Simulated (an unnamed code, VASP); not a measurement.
**One calculation of B, two programs**

Contents of INCAR:

```
SYSTEM = B
  PREC = Accurate
  ENCUT = 600
  EDIFF = 1E-6
  ISMEAR = -1
  SIGMA = 0.1
  LREAL = .FALSE.
  LASPH = .TRUE.
  NELM = 80
  ALGO = Normal
  ISIF = 3
  LWAVE = .FALSE.
  LCHARG = .FALSE.
  GGA = RP
  IBRION = 2
  NSW = 80
  EDIFFG = -0.01
```

Contents of KPOINTS:

```
regular mesh
0
G
  17 17 9
  0 0 0
```

File POSCAR:

```
B
1.0
    2.1005919712      0.0000000000      0.0000000000
   -1.0502959856      1.8191660100      0.0000000000
    0.0000000000      0.0000000000      3.4302666889
B
2
Direct
    0.3333333333      0.6666666667      0.2500000000
    0.6666666667      0.3333333333      0.7500000000
```

Input for the unnamed code:

```yaml
crystal:
  lattice:
    - [2.1005919712, 0.0, 0.0]
    - [-1.0502959856, 1.81916601, 0.0]
    - [0.0, 0.0, 3.4302666889]
  atoms:
    - { symbol: B, position: [0.3333333333, 0.6666666667, 0.25] }
    - { symbol: B, position: [0.6666666667, 0.3333333333, 0.75] }
hamiltonian:
  xc: rpbe
  pseudopotentials:
    kind: paw
    paw:
      B: "pseudopotentials/B.paw"
basis:
  ecutwfc: 420
  fft_grid_basis: typed
kpoints:
  mp_grid: { grid: [17, 17, 9], shift: [0, 0, 0] }
magnetization:
  spin_polarized: false
scf:
  occupations: { method: fermi_dirac, width: 0.1 }
relax:
  max_steps: 60
  f_tol: 0.01
  cell: {}
```

Alike in both runs: task relaxation of cell and atoms; functional RPBE; k mesh 17 × 17 × 9; occupations fermi-dirac, width 0.1 eV; no spin polarisation.

|  | VASP | unnamed code |
| --- | --- | --- |
| version | VASP 6.6.1 | unnamed code |
| potentials or method | VASP PAW PBE potentials, release 64 (B), cutoff 600 eV | plane waves (420 eV) with PAW, scalar-relativistic |
| valence electrons in the cell | 6 | 6 |

The unnamed code gave:

```
relaxed volume (Å³/atom)                                     : 13.72
relaxed cell length with the largest relative difference (Å) : 10.657
```

Q: What did VASP give for the same quantities?

A: Relaxed volume (Å³/atom): 7.99; relaxed cell length with the largest relative difference (Å): 6.213.

VASP's potentials were made for PBE, not for RPBE. One of these differences is far larger than is usual between the two programs; its cause wasn't traced.

Noted on VASP's run: the volume moved by over 15 %.
